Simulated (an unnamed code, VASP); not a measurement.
## CoO in VASP and in the unnamed code

Contents of INCAR:

```
SYSTEM = CoO
ALGO = Normal ; EDIFF = 1E-6
ENCUT = 700 ; GGA = PE
GGA_COMPAT = .FALSE. ; ISIF = 2
ISMEAR = 0 ; ISPIN = 2
LASPH = .TRUE. ; LCHARG = .FALSE.
LDAU = .TRUE. ; LDAUJ = 0 0
LDAUL = 2 -1 ; LDAUPRINT = 1
LDAUTYPE = 2 ; LDAUU = 4 0
LMAXMIX = 4 ; LORBIT = 11
LREAL = .FALSE. ; LWAVE = .FALSE.
MAGMOM = 3 0 ; NBANDS = 22
NELM = 200 ; PREC = Accurate
SIGMA = 0.05
```

Contents of KPOINTS:

```
k-points
0
G
  16 16 16
  0 0 0
```

File POSCAR:

```
CoO
1.0
    2.6161540276      0.0000000000      0.0000000000
    0.0000000000      2.6161540276      0.0000000000
    0.0000000000      0.0000000000      2.6161540276
Co O
1 1
Direct
    0.0000000000      0.0000000000      0.0000000000
    0.5000000000      0.5000000000      0.5000000000
```

Input for the unnamed code:

```yaml
crystal:
  lattice:
    - [2.6161540276, 0.0, 0.0]
    - [0.0, 2.6161540276, 0.0]
    - [0.0, 0.0, 2.6161540276]
  atoms:
    - { symbol: Co, position: [0.0, 0.0, 0.0], spin: 3.0 }
    - { symbol: O, position: [0.5, 0.5, 0.5] }
basis:
  ecutwfc: 420
kpoints:
  mp_grid: { grid: [16, 16, 16] }
hamiltonian:
  xc: pbe
  hubbard: { sites: [{ species: Co, l: d, u_eff: 4.0 }] }
scf:
  occupations: { method: gaussian, width: 0.05 }
output:
  forces: true
  stress: true
  eigenvalues: true
  populations: true
magnetization:
  spin_polarized: true
```

Alike in both runs: task single point; functional PBE; k mesh 16 × 16 × 16; occupations gaussian, width 0.05 eV; collinear spin; Hubbard terms Co d U = 4.0 eV.

```csv
,VASP,unnamed code
version,VASP 6.6.1,unnamed code
potentials or method,"VASP PAW PBE potentials, release 64 (Co_sv, O)","scalar-relativistic, plane waves, PAW"
plane-wave cutoff (eV),700,420
valence electrons in the cell,23,23
```

VASP gave:

| Quantity | Value |
| --- | --- |
| gap on the k mesh at the Fermi level (eV) | 1.30 |
| least direct gap on the mesh (eV) | 2.09 |
| pressure (GPa) | 7.4 |
| net moment per atom (μB) | 1.50 |
| size of the moment on the site where the two differ most (μB) | 2.65 |

Q: Which values does the unnamed code return?

A: gap on the k mesh at the Fermi level (eV): 1.20; least direct gap on the mesh (eV): 1.92; pressure (GPa): 11.3; net moment per atom (μB): 1.50; size of the moment on the site where the two differ most (μB): 2.62.

Site moments also hang on the region over which each program counts them. The programs project onto different local orbitals, so the same U acts differently, and such runs can settle in different states.

Run times:

- unnamed code: 28 s of wall time on 1 thread of an Arm Neoverse V1, started by `dft run input.yaml --threads 1 --pin off --max-ram 2560MiB --backend cpu --events-out ev --progress --plain --runs-dir out`.

Each time is that of a single run on a shared host, so it is rough. A time includes anything else that the run computed. The unnamed code was a development build.
